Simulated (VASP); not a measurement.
Input of a VASP 6.6.1 run:

POSCAR

```
Ga16Sb15
1.0
   -6.1326088200      6.1326088200     -6.1326088200
    6.1326088200      6.1326088200      6.1326088200
    6.1326088200     -6.1326088200     -6.1326088200
Ga Sb
16 15
Direct
    0.0291234600      0.0013917600      0.0104878900
   -0.0103853600      0.2446572000      0.7594874200
   -0.0093207900      0.5108482000      0.4962589700
    0.0310580400      0.7651137100      0.2534583000
    0.2465561300      0.0009959900      0.7279448100
    0.2470348600      0.2839292900      0.5358539500
    0.2469846100      0.4764120000      0.2524531000
    0.2474208900      0.7332803300     -0.0139320600
    0.4612696500     -0.0177660700      0.4698125800
    0.4669957400      0.2197639600      0.2285641700
    0.5044228100      0.5019775500      0.0179069500
    0.5037871200      0.7667934300      0.7522727400
    0.7148994100      0.0035370200      0.2556575500
    0.7472864000      0.2534730300      0.0033843400
    0.7791376400      0.5362489100      0.7872738700
    0.7468418800      0.7541711100      0.5038267700
    0.2470277600      0.0738772900      0.3231936200
   -0.0068805000      0.2367887400      0.0104141200
   -0.0114364600      0.4882478700      0.7387443700
   -0.0075343200      0.7605243100      0.4869883300
    0.2472906100     -0.0264283700     -0.0378493300
    0.2472140900      0.2588568200      0.7704938900
    0.2470340500      0.5185173700      0.5099521400
    0.2473952100      0.7109853600      0.2267308700
    0.5008278700      0.0145246900      0.7416769000
    0.5013655300      0.4910465900      0.2654878100
    0.5059793000      0.7464799700     -0.0028095700
    0.7348866200      0.0024676300      0.5064635000
    0.7398840100      0.2552427100      0.2529396900
    0.7577656200      0.5128577600      0.0169007000
    0.7559199800      0.7643039600      0.7616113800
```

Contents of INCAR.step1:

```
PREC     = Accurate       # precision mode
ENCUT    = 440            # plane-wave cutoff, eV
ISMEAR   = -1             # smearing method
SIGMA    = 0.01           # smearing width, eV
LREAL    = Auto         
LASPH    = T              # aspherical terms in the spheres
NELM     = 120            # most SCF steps
NELECT   = 280.0        
NBANDS   = 162            # bands
GGA      = PE             # functional
ALGO     = Normal         # electronic algorithm
EDIFF    = 1E-5           # SCF threshold, eV
LWAVE    = T              # write WAVECAR
LCHARG   = F              # write CHGCAR
GGA_COMPAT= F
```

Contents of INCAR.step2:

```
PREC     = Accurate       # precision mode
ENCUT    = 440            # plane-wave cutoff, eV
EDIFF    = 1E-6           # SCF threshold, eV
ISMEAR   = -1             # smearing method
SIGMA    = 0.01           # smearing width, eV
LREAL    = Auto         
LASPH    = T              # aspherical terms in the spheres
NELM     = 120            # most SCF steps
ALGO     = Normal         # electronic algorithm
ISIF     = 2              # what is computed and relaxed
LWAVE    = F              # write WAVECAR
LCHARG   = F              # write CHGCAR
METAGGA  = R2SCAN         # meta-GGA
LMIXTAU  = T            
NELECT   = 280.0        
NBANDS   = 162            # bands
ISTART   = 1            
GGA_COMPAT= F
```

The input KPOINTS:

```
Automatic mesh
0
Gamma
  1 1 1
  0.25 0.25 0.25
```

Potentials or basis: VASP PAW PBE potentials, release 64 (Ga_d, Sb).

The run is started by

```bash
$ cat potpaw_PBE.64/Ga_d/POTCAR potpaw_PBE.64/Sb/POTCAR > POTCAR
$ cp INCAR.step1 INCAR
$ mpirun -np 1 vasp_std > vasp.out
$ cp INCAR.step2 INCAR
$ mpirun -np 1 vasp_std > vasp.out
```

Task: Predict the largest force.

Result: 0.205 eV/Å.

Forces in eV/Å, atoms in the order of the input:
```
Ga  -0.074  0.091  0.047
Ga  -0.005  0.008  0.023
Ga  -0.018 -0.016 -0.013
Ga  -0.074 -0.058 -0.097
Ga   0.019 -0.047 -0.044
Ga  -0.003  0.008  0.006
Ga   0.017  0.043  0.056
Ga   0.002  0.005  0.003
Ga  -0.105 -0.092 -0.081
Ga  -0.067  0.038  0.093
Ga  -0.009  0.024  0.011
Ga   0.000 -0.013 -0.022
Ga   0.065 -0.061  0.082
Ga   0.002 -0.001 -0.013
Ga   0.066  0.072 -0.076
Ga  -0.009  0.001 -0.005
Sb   0.204 -0.010 -0.017
Sb   0.011  0.039 -0.039
Sb   0.054  0.003 -0.011
Sb   0.013  0.043 -0.038
Sb   0.065  0.032  0.013
Sb  -0.047  0.022  0.027
Sb  -0.046 -0.025 -0.023
Sb   0.072 -0.003  0.004
Sb  -0.003 -0.039  0.049
Sb  -0.007 -0.038  0.041
Sb   0.054 -0.009  0.005
Sb  -0.050  0.056  0.022
Sb  -0.040 -0.043 -0.038
Sb  -0.046  0.027  0.064
Sb  -0.043 -0.057 -0.028
```

Caveat: the k points lie up to 0.72 Å⁻¹ apart; the cell carries a net charge on a neutralising background, which shifts energy and pressure; the PAW data sets were made with another functional, which shifts forces and pressure a little.

Cost: the r2SCAN single point behind this (31 atoms in its input) took 35 min of wall time on one MPI rank of virtual AMD Turin. The host was shared with other jobs, which can slow a run.
